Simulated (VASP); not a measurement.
Crystal: NbSiB3.

```
Nb Si B
1.0
     3.68767    0.00000    0.00000
     0.00000    3.68767    0.00000
     0.00000    0.00000    3.68767
Nb Si B
1 1 3
Direct
  0.00000 0.00000 0.00000
  0.50000 0.50000 0.50000
  0.50000 0.00000 0.50000
  0.00000 0.50000 0.50000
  0.50000 0.50000 0.00000
```

| Property | Result |
| --- | --- |
| Program | VASP 6.6.1 |
| Task | relaxation of cell and atoms |
| Functional | PBE |
| Potentials or basis | VASP PAW PBE potentials, release 64 (Nb_sv, Si, B) |
| Cutoff | 500 eV |
| k mesh | 6 × 6 × 6 |
| Occupations | gaussian, width 0.1 eV |
| Spin | no spin polarisation |

At the start: pressure 25.8 GPa; volume 10.03 Å³/atom.

**Question.** How do energy, volume and symmetry change on relaxing?

**Answer.** Over 3 steps the energy falls by 101.3 meV/atom and the volume is 11.44 Å³/atom (+14.0 %); space group Pm-3m (No. 221, to 0.05 Å).

The path:
| step | energy change (eV) | largest force (eV/Å) | pressure (GPa) | volume (Å³) |
| --- | --- | --- | --- | --- |
| 1 | 0.0000 | 0.0000 | 25.79 | 50.15 |
| 2 | -0.2762 | 0.0000 | -12.00 | 62.80 |
| 3 | -0.5065 | 0.0000 | -0.06 | 57.18 |

Final structure:
```cif
data_structure
_symmetry_space_group_name_H-M 'P 1'
_symmetry_Int_Tables_number 1
_cell_length_a 3.8526
_cell_length_b 3.8526
_cell_length_c 3.8526
_cell_angle_alpha 90.000
_cell_angle_beta 90.000
_cell_angle_gamma 90.000
_cell_volume 57.18
loop_
_atom_site_label
_atom_site_type_symbol
_atom_site_fract_x
_atom_site_fract_y
_atom_site_fract_z
_atom_site_occupancy
Nb1 Nb 0.00000 0.00000 0.00000 1
Si1 Si 0.50000 0.50000 0.50000 1
B1 B 0.50000 0.00000 0.50000 1
B2 B 0.00000 0.50000 0.50000 1
B3 B 0.50000 0.50000 0.00000 1
```

The PBE cell relaxation behind this (5 atoms in its input) took 84 s on one MPI rank of Intel Xeon 8259CL. Launch command: `mpirun -np 1 vasp_std > vasp.out`. The host was shared, so the time is rough.
